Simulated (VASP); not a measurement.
# Al2GaP3 (Pmm2) in VASP: notebook

Runs on Al2GaP3. Level: PBE. Tasks: single point.

Program: VASP 6.6.1. These are calculated values, not measurements. Logs are shortened: lines on timing, memory, paths and dates and some standing lists are left out, and cuts for length are marked.

### 1 The cell of the first run

It takes space group Pmm2 (No. 25, orthorhombic). The conventional cell has a = 2.917 Å, b = 4.590 Å, c = 7.612 Å, α = 90.00°, β = 90.00°, γ = 90.00°. Al (site symmetry mm2) has 6 P at 2.58 to 2.74 Å and 4 Al at 2.92 to 3.27 Å and 2 Ga at 3.39 Å within 3.4 Å. Within 3.6 Å of Al (site symmetry mm2) lie 8 P at 2.73 to 3.09 Å and 4 Al at 2.92 to 3.27 Å and 4 Ga at 3.52 Å. Within 3.1 Å of Ga (site symmetry mm2) lie 3 P at 2.35 to 2.43 Å and 2 Ga at 2.92 Å. Within 3.1 Å of P (site symmetry mm2) lie 3 P at 2.21 to 2.92 Å and 6 Al at 2.74 to 3.04 Å. Within 3.1 Å of P (site symmetry mm2) lie 3 P at 2.21 to 2.92 Å and 2 Ga at 2.35 Å and 2 Al at 3.09 Å. P (site symmetry mm2) has 1 Ga at 2.43 Å and 6 Al at 2.58 to 2.73 Å and 2 P at 2.92 Å within 3.2 Å.

The cell was generated, and may not be a known phase.

### 2 Single point, PBE

File INCAR:

```
PREC = Accurate ; ENCUT = 500
EDIFF = 1E-6 ; ISMEAR = 0
SIGMA = 0.2 ; LREAL = False
LASPH = True ; NELM = 120
ALGO = Normal ; ISIF = 2
LWAVE = False ; LCHARG = True
GGA = PE ; LELF = True
LVHAR = True ; NBANDS = 26
GGA_COMPAT = False
```

File KPOINTS:

```
Automatic mesh
0
Gamma
  5 4 2
```

File POSCAR:

```
Al2GaP3
1.0
    2.9172842375      0.0000000000      0.0000000000
    0.0000000000      4.5901669873      0.0000000000
    0.0000000000      0.0000000000      7.6123900535
Al Ga P
2 1 3
Direct
    0.0000000000      0.0000000000     -0.1163275368
    0.0000000000      0.5000000000      0.5782491524
    0.5000000000      0.0000000000      0.2852082740
    0.5000000000      0.5000000000      0.9292013667
    0.5000000000      0.5000000000      0.2197608394
    0.5000000000      0.0000000000      0.6039079144
```

Potentials or basis: VASP PAW PBE potentials, release 64 (Al, Ga_d, P).

Run with:

```console
$ cat potpaw_PBE.64/Al/POTCAR potpaw_PBE.64/Ga_d/POTCAR potpaw_PBE.64/P/POTCAR > POTCAR
$ mpirun -np 1 vasp_std > vasp.out
```

OUTCAR:

```text
PREC = Accurate
   ENCUT = 500
   EDIFF = 1E-6
   ISMEAR = 0
   LREAL = False
   LASPH = True
   NELM = 120
   ISIF = 2
   GGA = PE

 ion  position               nearest neighbor table
   1  0.000  0.000  0.884-   6 2.58   6 2.58   4 2.74   4 2.74   4 2.74   4 2.74   2 3.27   2 3.27

   2  0.000  0.500  0.578-   6 2.73   6 2.73   6 2.73   6 2.73   4 3.04   4 3.04   5 3.09   5 3.09
                             1 3.27   1 3.27
   3  0.500  0.000  0.285-   5 2.35   5 2.35   6 2.43
   4  0.500  0.500  0.929-   5 2.21   1 2.74   1 2.74   1 2.74   1 2.74   2 3.04   2 3.04
   5  0.500  0.500  0.220-   4 2.21   3 2.35   3 2.35   2 3.09   2 3.09
   6  0.500  0.000  0.604-   3 2.43   1 2.58   1 2.58   2 2.73   2 2.73   2 2.73   2 2.73

  LATTYP: Found a simple orthorhombic cell.
 ALAT       =     2.9172842375
 B/A-ratio  =     1.5734383809
 C/A-ratio  =     2.6094097914

  Lattice vectors:

 A1 = (   2.9172842375,   0.0000000000,   0.0000000000)
 A2 = (   0.0000000000,   4.5901669873,   0.0000000000)
 A3 = (   0.0000000000,   0.0000000000,   7.6123900535)

Analysis of symmetry for initial positions (statically):
=====================================================================
 Subroutine PRICEL returns:
 Original cell was already a primitive cell.

 Routine SETGRP: Setting up the symmetry group for a
 simple orthorhombic supercell.

 Subroutine GETGRP returns: Found  4 space group operations
 (whereof  4 operations were pure point group operations)
 out of a pool of  8 trial point group operations.

The static configuration has the point symmetry C_2v.

Analysis of symmetry for dynamics (positions and initial velocities):
=====================================================================
 Subroutine PRICEL returns:
 Original cell was already a primitive cell.

 Routine SETGRP: Setting up the symmetry group for a
 simple orthorhombic supercell.

 Subroutine GETGRP returns: Found  4 space group operations
 (whereof  4 operations were pure point group operations)
 out of a pool of  8 trial point group operations.

The dynamic configuration has the point symmetry C_2v.

 Subroutine INISYM returns: Found  4 space group operations
 (whereof  4 operations are pure point group operations),
 and found     1 'primitive' translations

----------------------------------------------------------------------------------------

                                     Primitive cell

  volume of cell :     101.9362

  direct lattice vectors                    reciprocal lattice vectors
     2.917284238  0.000000000  0.000000000     0.342784562  0.000000000  0.000000000
     0.000000000  4.590166987  0.000000000     0.000000000  0.217856998  0.000000000
     0.000000000  0.000000000  7.612390054     0.000000000  0.000000000  0.131364787

  length of vectors
     2.917284238  4.590166987  7.612390054     0.342784562  0.217856998  0.131364787

  position of ions in fractional coordinates (direct lattice)
     0.000000000  0.000000000  0.883672463
     0.000000000  0.500000000  0.578249152
     0.500000000  0.000000000  0.285208274
     0.500000000  0.500000000  0.929201367
     0.500000000  0.500000000  0.219760839
     0.500000000  0.000000000  0.603907914

  ion indices of the primitive-cell ions
   primitive index   ion index
                 1           1
                 2           2
                 3           3
                 4           4
                 5           5
                 6           6

----------------------------------------------------------------------------------------

 KPOINTS: Automatic mesh

Automatic generation of k-mesh.
 Grid dimensions read from file:
 generate k-points for:    5    4    2

 Generating k-lattice:

  Cartesian coordinates                     Fractional coordinates (reciprocal lattice)
     0.068556912  0.000000000  0.000000000     0.200000000  0.000000000  0.000000000
     0.000000000  0.054464249  0.000000000     0.000000000  0.250000000  0.000000000
     0.000000000  0.000000000  0.065682394     0.000000000  0.000000000  0.500000000

  Length of vectors
     0.068556912  0.054464249  0.065682394

  Shift w.r.t. Gamma in fractional coordinates (k-lattice)
     0.000000000  0.000000000  0.000000000

 Subroutine IBZKPT returns following result:
 ===========================================

 Found     18 irreducible k-points:

 Following reciprocal coordinates:
            Coordinates               Weight
  0.000000  0.000000  0.000000      1.000000
  0.200000  0.000000  0.000000      2.000000
  0.400000  0.000000  0.000000      2.000000
  0.000000  0.250000  0.000000      2.000000
  0.200000  0.250000  0.000000      4.000000
  0.400000  0.250000  0.000000      4.000000
[... 10 lines left out ...]
  0.200000  0.500000  0.500000      2.000000
  0.400000  0.500000  0.500000      2.000000
   k-points           NKPTS =     18   k-points in BZ     NKDIM =     18   number of bands    NBANDS=     26
   number of dos      NEDOS =    301   number of ions     NIONS =      6
   total plane-waves  NPLWV =  48384
   dimension x,y,z NGX =    24 NGY =   36 NGZ =   56
   dimension x,y,z NGXF=    48 NGYF=   72 NGZF=  112
   ions per type =               2   1   3
   NGX,Y,Z   is equivalent  to a cutoff of  13.68, 13.04, 12.23 a.u.
   NGXF,Y,Z  is equivalent  to a cutoff of  27.35, 26.08, 24.46 a.u.
 SYSTEM =  unknown system
   PREC   = accura    normal or accurate (medium, high low for compatibility)
   ISTART =      0    job   : 0-new  1-cont  2-samecut
   ICHARG =      2    charge: 1-file 2-atom 10-const
   ISPIN  =      1    spin polarized calculation?
   LNONCOLLINEAR =      F non collinear calculations
   LSORBIT =      F    spin-orbit coupling
   LASPH  =      T    aspherical Exc in radial PAW
   ENCUT  =  500.0 eV  36.75 Ry    6.06 a.u.   5.32  8.37 13.88*2*pi/ulx,y,z
   NELM   =    120;   NELMIN=  2; NELMDL= -5     # of ELM steps
   EDIFF  = 0.1E-05   stopping-criterion for ELM
   LREAL  =      F    real-space projection
   EDIFFG = 0.1E-04   stopping-criterion for IOM
   NSW    =      0    number of steps for IOM
   IBRION =     -1    ionic relax: 0-MD 1-quasi-New 2-CG
   NFREE  =      0    steps in history (QN), initial steepest desc. (CG)
   ISIF   =      2    stress and relaxation
   ISYM   =      2    0-nonsym 1-usesym 2-fastsym
   POTIM  = 0.5000    time-step for ionic-motion
   TEBEG  =    0.0;   TEEND  =   0.0 temperature during run
   PSTRESS=    0.0 pullay stress
   NELECT =      34.0000    total number of electrons
   NUPDOWN=      -1.0000    fix difference up-down
   EMIN   =  10.00;   EMAX   =-10.00  energy-range for DOS
   EFERMI =   0.00;   METHOD = LEGACY
   ISMEAR =     0;   SIGMA  =   0.20  broadening in eV -4-tet -1-fermi 0-gaus
   EFERMI_NEDOS =   21; number of points for ismear=-14 and -15
   IALGO  =     38    algorithm
   IMIX   =      4    mixing-type and parameters
     AMIX     =   0.40;   BMIX     =  1.00
     AMIX_MAG =   1.60;   BMIX_MAG =  1.00
  volume/ion in A,a.u.               =      16.99       114.65
  Fermi-wavevector in a.u.,A,eV,Ry     =   1.135338  2.145477 17.537796  1.288992
  Thomas-Fermi vector in A             =   2.272042
   LORBIT       =      0    0 simple, 1 ext, 2 COOP (PROOUT), +10 PAW based schemes
   GGA     = PE    functional components
   LHFCALC =     F    Hartree Fock is set to
   AEXX    =    0.0000 exact exchange contribution
   IVDW    =     0    specifies the selected vdW correction
   LEPSILON=     F    determine dielectric tensor
   LRPA    =     F    only Hartree local field effects (RPA)
 non-spin polarized calculation
 Gauss-broadening in eV      SIGMA  =   0.20
  energy-cutoff  :      500.00
  volume of cell :      101.94
 maximum number of plane-waves:      2608
 NGX is ok and might be reduce to    24
   NGX = 11   NGY = 17   NGZ = 27

 number of electron      34.0000014 magnetization

 Free energy of the ion-electron system (eV)
  ---------------------------------------------------
  ext. energy  EPLUGINS =         0.00000000
  ---------------------------------------------------
  free energy    TOTEN  =       -25.76594750 eV

  energy without entropy =      -25.73684123  energy(sigma->0) =      -25.75139437

 E-fermi :   7.5192     XC(G=0): -10.5611

 val. band max:        7.4644825018   @ k =   0.2000   0.2500   0.0000
 cond. band min:       7.5468964434   @ k =   0.2000   0.5000   0.5000
 fundamental gap:      0.0824139416
 Fermi energy:         7.5191639596

 k-point     1 :       0.0000    0.0000    0.0000
  band No.  band energies     occupation
      1      -7.7362      2.00000
      2      -7.5950      2.00000
      3      -7.4684      2.00000
      4      -7.3845      2.00000
      5      -7.3705      2.00000
      6      -6.5183      2.00000
[... 18 lines left out ...]
     25      14.4376      0.00000
     26      14.6916      0.00000

 k-point     2 :       0.2000    0.0000    0.0000
  band No.  band energies     occupation
      1      -7.6842      2.00000
      2      -7.5357      2.00000
      3      -7.4622      2.00000
      4      -7.4248      2.00000
      5      -7.4102      2.00000
      6      -5.9511      2.00000
[... 18 lines left out ...]
     25      13.3103      0.00000
     26      13.3940      0.00000

 k-point     3 :       0.4000    0.0000    0.0000
  band No.  band energies     occupation
      1      -7.6240      2.00000
      2      -7.4876      2.00000
      3      -7.4730      2.00000
      4      -7.4520      2.00000
      5      -7.4290      2.00000
      6      -4.5531      2.00000
[... 18 lines left out ...]
     25      11.5415      0.00000
     26      12.1200      0.00000

 k-point     4 :       0.0000    0.2500    0.0000
  band No.  band energies     occupation
      1      -7.6695      2.00000
      2      -7.5904      2.00000
      3      -7.4842      2.00000
      4      -7.3844      2.00000
      5      -7.3716      2.00000
      6      -6.2739      2.00000
[... 18 lines left out ...]
     25      14.4087      0.00000
     26      14.7122      0.00000

 k-point     5 :       0.2000    0.2500    0.0000
  band No.  band energies     occupation
      1      -7.6273      2.00000
      2      -7.5332      2.00000
      3      -7.4740      2.00000
      4      -7.4245      2.00000
      5      -7.4137      2.00000
      6      -5.7161      2.00000
[... 18 lines left out ...]
     25      14.2164      0.00000
     26      14.8322      0.00000

 k-point     6 :       0.4000    0.2500    0.0000
  band No.  band energies     occupation
      1      -7.5854      2.00000
      2      -7.4871      2.00000
      3      -7.4791      2.00000
      4      -7.4609      2.00000
      5      -7.4188      2.00000
      6      -4.3769      2.00000
[... 253 lines left out ...]
 k-point    15 :       0.4000    0.2500    0.5000
  band No.  band energies     occupation
      1      -7.5857      2.00000
      2      -7.4872      2.00000
      3      -7.4790      2.00000
      4      -7.4609      2.00000
      5      -7.4179      2.00000
      6      -4.2527      2.00000
[... 18 lines left out ...]
     25      12.1853      0.00000
     26      12.4139      0.00000

 k-point    16 :       0.0000    0.5000    0.5000
  band No.  band energies     occupation
      1      -7.6107      2.00000
      2      -7.5715      2.00000
      3      -7.5095      2.00000
      4      -7.3843      2.00000
      5      -7.3728      2.00000
      6      -5.8255      2.00000
[... 18 lines left out ...]
     25      13.3450      0.00000
     26      13.6473      0.00000

 k-point    17 :       0.2000    0.5000    0.5000
  band No.  band energies     occupation
      1      -7.5657      2.00000
      2      -7.5278      2.00000
      3      -7.4938      2.00000
      4      -7.4243      2.00000
      5      -7.4174      2.00000
      6      -5.3099      2.00000
[... 18 lines left out ...]
     25      12.2749      0.00000
     26      12.8286      0.00000

 k-point    18 :       0.4000    0.5000    0.5000
  band No.  band energies     occupation
      1      -7.5475      2.00000
      2      -7.4866      2.00000
      3      -7.4860      2.00000
      4      -7.4697      2.00000
      5      -7.4064      2.00000
      6      -4.1155      2.00000
[... 18 lines left out ...]
     25      13.1387      0.00000
     26      13.3637      0.00000

------------------------ aborting loop because EDIFF is reached ----------------------------------------

  FORCE on cell =-STRESS in cart. coord.  units (eV):
  Direction    XX          YY          ZZ          XY          YZ          ZX
  --------------------------------------------------------------------------------------
  -------------------------------------------------------------------------------------
  Total        0.1150442     -0.2556810     -0.1261602      0.0000000      0.0000000      0.0000000
  in kB        1.8082028     -4.0186556     -1.9829182      0.0000000      0.0000000      0.0000000
  external PRESSURE =      -1.3977903 kB  Pullay stress =       0.0000000 kB

 VOLUME and BASIS-vectors are now :
 -----------------------------------------------------------------------------
  energy-cutoff  :      500.00
  volume of cell :      101.94
      direct lattice vectors                 reciprocal lattice vectors
     2.917284238  0.000000000  0.000000000     0.342784562  0.000000000  0.000000000
     0.000000000  4.590166987  0.000000000     0.000000000  0.217856998  0.000000000
     0.000000000  0.000000000  7.612390054     0.000000000  0.000000000  0.131364787

 POSITION                                       TOTAL-FORCE (eV/Angst)
 -----------------------------------------------------------------------------------
      0.00000      0.00000      6.72686         0.000000      0.000000     -0.053374
      0.00000      2.29508      4.40186         0.000000      0.000000      0.005897
      1.45864      0.00000      2.17112         0.000000      0.000000      0.007578
      1.45864      2.29508      7.07344         0.000000      0.000000      0.025944
      1.45864      2.29508      1.67291         0.000000      0.000000     -0.028612
      1.45864      0.00000      4.59718         0.000000      0.000000      0.042567
 -----------------------------------------------------------------------------------
    total drift:                                0.000000     -0.000000      0.000899

  FREE ENERGIE OF THE ION-ELECTRON SYSTEM (eV)
  ---------------------------------------------------
  free  energy   TOTEN  =       -25.7659475048 eV

  energy  without entropy=      -25.7368412325  energy(sigma->0) =      -25.75139437
```

Wall time 45 s (1 thread of Intel Xeon 8481C, shared host); peak memory 0.22 GiB.

Results:

```yaml
Free_energy: -25.7659 eV
Pressure: -0.1 GPa
Largest_force: 0.053 eV/Å
Band_gap_on_the_k_mesh: zero (bands 17 and 18 overlap by 3.20 eV)
```

Forces on the atoms (eV/Å):
```
Al   0.000  0.000 -0.053
Al   0.000  0.000  0.006
Ga   0.000  0.000  0.008
P    0.000  0.000  0.026
P    0.000  0.000 -0.029
P    0.000  0.000  0.043
```

Stress tensor (GPa, compression positive):
```
 0.18  0.00  0.00
 0.00 -0.40  0.00
 0.00  0.00 -0.20
```

Levels at points of the mesh, in eV from the Fermi level:
```csv
k point,band 14,band 15,band 16,band 17,band 18,band 19,band 20,band 21
"(0.00, 0.00, 0.00)",-3.62,-1.82,-1.51,1.10,2.00,2.24,2.88,3.37
"(0.00, 0.50, 0.00)",-0.98,0.21,1.56,1.82,2.09,2.17,3.70,4.14
"(0.00, 0.00, 0.50)",-2.50,-2.46,-1.53,1.30,1.79,2.28,2.46,3.58
"(0.00, 0.50, 0.50)",1.51,1.58,1.90,2.10,2.48,2.59,3.61,3.62
```

Caveat: the k points lie up to 0.43 Å⁻¹ apart, too coarse for converged energies and pressures of a metal.

### 3 Single point, PBE

This run uses another cell than the first one, of 16.36 Å³/atom.

File INCAR:

```
SYSTEM = Al2GaP3
PREC = Accurate
ENCUT = 500
EDIFF = 1E-6
ISMEAR = 0
SIGMA = 0.2
LREAL = .False.
LASPH = .True.
NELM = 120
ALGO = Normal
ISIF = 2
LWAVE = .False.
LCHARG = .False.
GGA = PE
NBANDS = 26
GGA_COMPAT = .False.
```

File KPOINTS:

```
Automatic mesh
0
Gamma
  4 4 3
  0 0 0
```

File POSCAR:

```
Al2GaP3
1.0
    2.8665043159      0.0000000000      0.0000000000
    0.0000000000      3.6742488163      0.0000000000
    0.0000000000      0.0000000000      9.3207267205
Al Ga P
2 1 3
Direct
    0.0000000000      0.5000000000     -0.0086676247
    0.0000000000      0.0000000000      0.5303304010
    0.5000000000      0.5000000000      0.3299765072
    0.5000000000      0.0000000000      0.8633788476
    0.5000000000      0.0000000000      0.1430059033
    0.5000000000      0.5000000000      0.6419749155
```

Potentials or basis: VASP PAW PBE potentials, release 64 (Al, Ga_d, P).

Run with:

```console
$ cat potpaw_PBE.64/Al/POTCAR potpaw_PBE.64/Ga_d/POTCAR potpaw_PBE.64/P/POTCAR > POTCAR
$ mpirun -np 1 vasp_std > vasp.out
```

Run time: 21 s. Hardware: 1 thread of Intel Xeon 8481C, shared host; peak memory 0.22 GiB.

The run converged. Its results:

```yaml
Free_energy: -25.9930 eV
Pressure: 0.3 GPa
Largest_force: 0.023 eV/Å
Band_gap_on_the_k_mesh: zero (bands 17 and 18 overlap by 4.38 eV)
```

Forces in eV/Å, atoms in the order of the input:
```
Al   0.000  0.000  0.000
Al   0.000  0.000  0.022
Ga   0.000  0.000  0.006
P    0.000  0.000  0.003
P    0.000  0.000 -0.023
P    0.000  0.000 -0.008
```

Stress tensor (GPa, compression positive):
```
0.16 0.00 0.00
0.00 0.27 0.00
0.00 0.00 0.59
```

Levels at points of the mesh, in eV from the Fermi level:
```tsv
k point	band 15	band 16	band 17	band 18	band 19	band 20
(0.00, 0.00, 0.00)	-0.50	0.25	1.01	1.51	1.78	2.44
(0.50, 0.00, 0.00)	-1.68	-0.53	0.75	0.92	1.16	2.23
(0.00, 0.50, 0.00)	-3.14	2.20	2.44	2.93	3.33	4.03
(0.50, 0.50, 0.00)	-2.56	-2.15	-2.14	-1.62	-0.88	-0.36
```

Caveat: the k points lie up to 0.55 Å⁻¹ apart, too coarse for converged energies and pressures of a metal.

The gap in the log of VASP goes by the Fermi energy; the results here count the filled bands.